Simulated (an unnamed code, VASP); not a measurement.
# ZnS: VASP beside the unnamed code

POSCAR

```
ZnS
1.0
   -3.8067217533      0.0000000000      0.0000000000
    0.0000000000      0.0000000000     -6.2457351331
    0.0000000000     -6.5934354870      0.0000000000
Zn S
4 4
Direct
    0.5000000000      0.9917895735      0.1675232428
    0.0000000000      0.9961909978      0.6658111502
    0.0000000000      0.4974342851      0.3341899094
    0.5000000000      0.4930328608      0.8324778168
    0.5000000000      0.6309813849      0.1759200988
    0.0000000000      0.6203880707      0.6574110739
    0.0000000000      0.1097947565      0.3425867654
    0.5000000000      0.1203880707      0.8240777405
```

The input INCAR.step1:

```
SYSTEM = ZnS
PREC = Accurate
ENCUT = 520
ISMEAR = 0
SIGMA = 0.05
LREAL = .FALSE.
LASPH = .TRUE.
NELM = 100
NBANDS = 46
GGA = PE
ALGO = Normal
EDIFF = 1E-4
LWAVE = .TRUE.
LCHARG = .FALSE.
```

INCAR.step2

```
SYSTEM = ZnS
PREC = Accurate
ENCUT = 520
EDIFF = 1E-6
ISMEAR = 0
SIGMA = 0.05
LREAL = .FALSE.
LASPH = .TRUE.
NELM = 100
ALGO = Normal
ISIF = 2
LWAVE = .FALSE.
LCHARG = .FALSE.
METAGGA = R2SCAN
LMIXTAU = .TRUE.
NBANDS = 46
ISTART = 1
```

Contents of KPOINTS:

```
regular mesh
0
G
  6 4 4
  0 0 0
```

Input for the unnamed code:

```yaml
crystal:
  lattice:
    - [-3.8067217533, 0.0, 0.0]
    - [0.0, 0.0, -6.2457351331]
    - [0.0, -6.593435487, 0.0]
  atoms:
    - { symbol: Zn, position: [0.5, 0.9917895735, 0.1675232428] }
    - { symbol: Zn, position: [0.0, 0.9961909978, 0.6658111502] }
    - { symbol: Zn, position: [0.0, 0.4974342851, 0.3341899094] }
    - { symbol: Zn, position: [0.5, 0.4930328608, 0.8324778168] }
    - { symbol: S, position: [0.5, 0.6309813849, 0.1759200988] }
    - { symbol: S, position: [0.0, 0.6203880707, 0.6574110739] }
    - { symbol: S, position: [0.0, 0.1097947565, 0.3425867654] }
    - { symbol: S, position: [0.5, 0.1203880707, 0.8240777405] }
basis:
  ecutwfc: 500
kpoints:
  mp_grid: { grid: [6, 4, 4] }
hamiltonian:
  xc: r2scan
scf:
  occupations: { method: gaussian, width: 0.05 }
output:
  forces: true
  stress: true
  eigenvalues: true
```

Change from the starting cell: mode 23 (339.3 1/cm) frozen in, largest displacement +0.090 Å.

Alike in both runs: task single point; functional r2SCAN; k mesh 6 × 4 × 4; occupations gaussian, width 0.05 eV; no spin polarisation.

|  | VASP | unnamed code |
| --- | --- | --- |
| version | VASP 6.6.1 | unnamed code |
| potentials or method | VASP PAW PBE potentials, release 64 (Zn, S) | scalar-relativistic, plane waves, PAW |
| plane-wave cutoff (eV) | 520 | 500 |
| valence electrons in the cell | 72 | 72 |

|  | VASP | unnamed code | unnamed code less VASP |
| --- | --- | --- | --- |
| gap on the k mesh at the Fermi level (eV) | 2.75 | 2.74 | -0.009 |
| least direct gap on the mesh (eV) | 2.75 | 2.74 | -0.009 |
| pressure (GPa) | 0.4 | 0.4 | -0.08 |
| traceless stress, the component that is largest in VASP (GPa) | -0.20 | -0.26 | -0.060 |
| rms of the force components (eV/Å) | 0.470 | 0.469 | -0.0006 |

VASP's potentials were made for PBE, not for r2SCAN. Atom by atom the forces differ by 0.008 eV/Å (rms over components).

How long it took:

- unnamed code: 24 s of wall time on 2 threads of a virtual AMD Turin (Zen 5), started by `dft run input.yaml --threads 2 --pin off --max-ram 5120MiB --backend cpu --events-out ev --progress --plain --runs-dir out`.

Each time is that of a single run on a shared host, so it is rough. A time includes anything else that the run computed. The unnamed code was a development build. These times show the scale of the cost.
